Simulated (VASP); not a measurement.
NbAg4: single point with PBE

Crystal: NbAg4.

```
CELL_PARAMETERS angstrom
2.91605 0.00000 0.00000
-1.45802 2.52537 0.00000
0.00000 0.00000 12.10251
ATOMIC_POSITIONS crystal
Nb 0.00000 0.00000 0.00000
Ag 0.33333 0.66667 0.79712
Ag 0.33333 0.66667 0.40113
Ag 0.66667 0.33333 0.20288
Ag 0.66667 0.33333 0.59887
```

The cell was generated, and may not be a known phase.

```yaml
Program: VASP 6.6.1
Task: single point
Functional: PBE
Potentials_or_basis: VASP PAW PBE potentials, release 64 (Nb_sv, Ag)
Cutoff: 500 eV
k_mesh: 6 × 6 × 2
Occupations: gaussian, width 0.1 eV
Spin: collinear spin
Starting_moments: "[1.0, 0.0, 0.0, 0.0, 0.0] μB"
Dipole_correction: no
Further_INCAR_settings: ALGO = Normal; EDIFF = 1e-06; NBANDS = 40
```

```yaml
Pressure: -0.1 GPa
Largest_force: 0.004 eV/Å
Net_moment: 0.00 μB per cell
Valence_electrons_inside_the_program's_atomic_spheres: Nb 10.63; Ag 9.89, 9.85 (each value once)
```

Forces on the atoms (eV/Å):
```
Nb   0.000  0.000  0.000
Ag   0.000  0.000 -0.002
Ag   0.000  0.000 -0.004
Ag   0.000  0.000  0.002
Ag   0.000  0.000  0.004
```

Levels at points of the mesh, in eV from the Fermi level:
Spin up:
| k point | band 24 | band 25 | band 26 | band 27 | band 28 | band 29 | band 30 | band 31 | band 32 | band 33 |
| --- | --- | --- | --- | --- | --- | --- | --- | --- | --- | --- |
| (0.00, 0.00, 0.00) | -3.55 | -3.55 | -3.28 | -3.28 | -2.82 | -1.78 | -0.94 | 0.52 | 0.52 | 3.05 |
| (0.50, 0.00, 0.00) | -2.93 | -2.69 | -1.65 | -0.24 | 0.20 | 0.44 | 1.26 | 2.12 | 2.19 | 3.29 |
| (0.00, 0.00, 0.50) | -3.86 | -3.52 | -3.52 | -3.29 | -3.29 | -1.87 | -0.28 | 0.52 | 0.52 | 3.05 |
| (0.50, 0.00, 0.50) | -2.93 | -2.72 | -1.64 | -0.30 | -0.03 | 0.83 | 1.19 | 2.12 | 2.22 | 3.42 |
Spin down:
```tsv
k point	band 25	band 26	band 27	band 28	band 29	band 30	band 31	band 32
(0.00, 0.00, 0.00)	-3.55	-3.28	-3.28	-2.82	-1.78	-0.95	0.52	0.52
(0.50, 0.00, 0.00)	-2.69	-1.65	-0.24	0.20	0.43	1.26	2.12	2.19
(0.00, 0.00, 0.50)	-3.52	-3.52	-3.29	-3.29	-1.87	-0.28	0.52	0.52
(0.50, 0.00, 0.50)	-2.72	-1.64	-0.30	-0.03	0.83	1.19	2.12	2.22
```

It took 3.4 min on 1 thread of Intel Xeon 8481C, with other jobs on the host, peak memory 0.29 GiB.

Caveat: the k points lie up to 0.41 Å⁻¹ apart.
